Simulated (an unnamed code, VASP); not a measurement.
Two plane-wave programs on Al5GaAs6

```
Al Ga As
1.0
     3.83806    0.00000    0.00000
     0.00000   11.51419    0.00000
     0.00000    0.00000    5.42784
Al Ga As
5 1 6
Direct
  0.00000 0.83333 0.00000
  0.00000 0.16667 0.00000
  0.50000 0.33333 0.50000
  0.00000 0.50000 0.00000
  0.50000 0.66667 0.50000
  0.50000 0.00000 0.50000
  0.50000 0.83333 0.75000
  0.00000 0.00000 0.25000
  0.50000 0.16667 0.75000
  0.00000 0.33333 0.25000
  0.50000 0.50000 0.75000
  0.00000 0.66667 0.25000
```

Alike in both runs: task relaxation of cell and atoms; functional PBE; k mesh 4 × 2 × 4; occupations gaussian, width 0.1 eV; no spin polarisation.

|  | VASP | unnamed code |
| --- | --- | --- |
| version | VASP 6.6.1 | unnamed code |
| potentials or method | VASP PAW PBE potentials, release 64 (Al, Ga_d, As), cutoff 600 eV | scalar-relativistic, plane waves, PAW |
| valence electrons in the cell | 58 | 118 |

```tsv
	VASP	unnamed code	unnamed code less VASP
gap on the k mesh at the Fermi level, each at its own relaxed structure (eV)	1.42	1.43	+0.002
relaxed volume (Å³/atom)	23.53	23.51	-0.025
relaxed cell length with the largest relative difference (Å)	5.700	5.695	-0.0049
```

VASP's potentials hold 58 valence electrons a cell and the unnamed code's 118, so a difference there can come from the potentials and not from the codes.

Noted on VASP's run: the volume moved by over 15 %.

How long it took:

- unnamed code: 148 s of wall time on 1 thread of an Arm Neoverse V2, started by `dft run input.yaml --threads 1 --pin off --max-ram 2560MiB --backend cpu --events-out ev --progress --plain --runs-dir out`.

Each run was timed once on a shared host, so it is rough. The unnamed code's time covers its whole relaxation, of 5 steps. The unnamed code was a development build. These times show the scale of the cost.
